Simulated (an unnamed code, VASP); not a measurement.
**One calculation of SrCl2, two programs**

Contents of INCAR:

```
PREC     = Accurate       # precision mode
ENCUT    = 520            # plane-wave cutoff, eV
EDIFF    = 1E-6           # SCF threshold, eV
ISMEAR   = -1             # smearing method
SIGMA    = 0.02           # smearing width, eV
LREAL    = False          # projectors in reciprocal space
LASPH    = True           # aspherical terms in the spheres
NELM     = 60             # most SCF steps
ALGO     = Normal         # electronic algorithm
ISIF     = 2              # what is computed and relaxed
LWAVE    = False          # write WAVECAR
LCHARG   = True           # write CHGCAR
GGA      = PE             # functional
LELF     = True           # ELF
LVHAR    = True         
NBANDS   = 19             # bands
```

Contents of KPOINTS:

```
Automatic mesh
0
Gamma
  6 6 6
```

Contents of POSCAR:

```
SrCl2
1.0
    0.0000000000      3.6316109723      3.4365666580
    3.6316109723      0.0000000000      3.4365666580
    3.6316109723      3.6316109723      0.0000000000
Sr Cl
1 2
Direct
    0.0000000000      0.0000000000      0.0000000000
    0.2500000000      0.2500000000      0.2500000000
    0.7500000000      0.7500000000      0.7500000000
```

Input for the unnamed code:

```yaml
crystal:
  lattice:
    - [0.0, 3.6316109723, 3.436566658]
    - [3.6316109723, 0.0, 3.436566658]
    - [3.6316109723, 3.6316109723, 0.0]
  atoms:
    - { symbol: Sr, position: [0.0, 0.0, 0.0] }
    - { symbol: Cl, position: [0.25, 0.25, 0.25] }
    - { symbol: Cl, position: [0.75, 0.75, 0.75] }
kpoints:
  mp_grid: { grid: [6, 6, 6] }
  band_path:
    path:
      - [0.0, 0.0, 0.0]
      - [0.5, 0.0, 0.5]
      - [0.625, 0.25, 0.625]
      - [0.375, 0.375, 0.75]
      - [0.5, 0.5, 0.5]
      - [0.5, 0.25, 0.75]
      - [0.5, 0.5, 0.0]
    npoints: 1
hamiltonian:
  xc: pbe
scf:
  occupations: { method: fermi_dirac, width: 0.02 }
  n_extra_bands: 4
output:
  forces: true
  stress: true
  eigenvalues: true
  write_density: true
  write_potential: true
  elf: true
  volumetric_format: npy
```

Change from the starting cell: epitaxial_xy strain +3.8%.

Alike in both runs: task single point; functional PBE; k mesh 6 × 6 × 6; occupations fermi-dirac, width 0.02 eV; no spin polarisation.

|  | VASP | unnamed code |
| --- | --- | --- |
| version | VASP 6.6.1 | unnamed code |
| potentials or method | VASP PAW PBE potentials, release 64 (Sr_sv, Cl) | plane waves, PAW |
| plane-wave cutoff (eV) | 520 | 420 |
| valence electrons in the cell | 24 | 24 |

```csv
,VASP,unnamed code,unnamed code less VASP
gap on the k mesh at the Fermi level (eV),4.80,4.81,+0.002
pressure (GPa),-1.1,-1.1,-0.06
"traceless stress, the component that is largest in VASP (GPa)",1.76,1.77,+0.009
```

The functional is the same, so the differences come from potentials, cutoffs and numerics.

Time and hardware:

- unnamed code: 1.3 s of wall time on 4 threads of an Arm Neoverse V1, started by `dft run input.yaml --threads 4 --pin off --max-ram 4608MiB --backend cpu --events-out ev --progress --plain --runs-dir out`.

Each run was timed once on a shared host, so it is rough. A run may also have computed things that aren't shown. The unnamed code was a development build. These times show the scale of the cost.
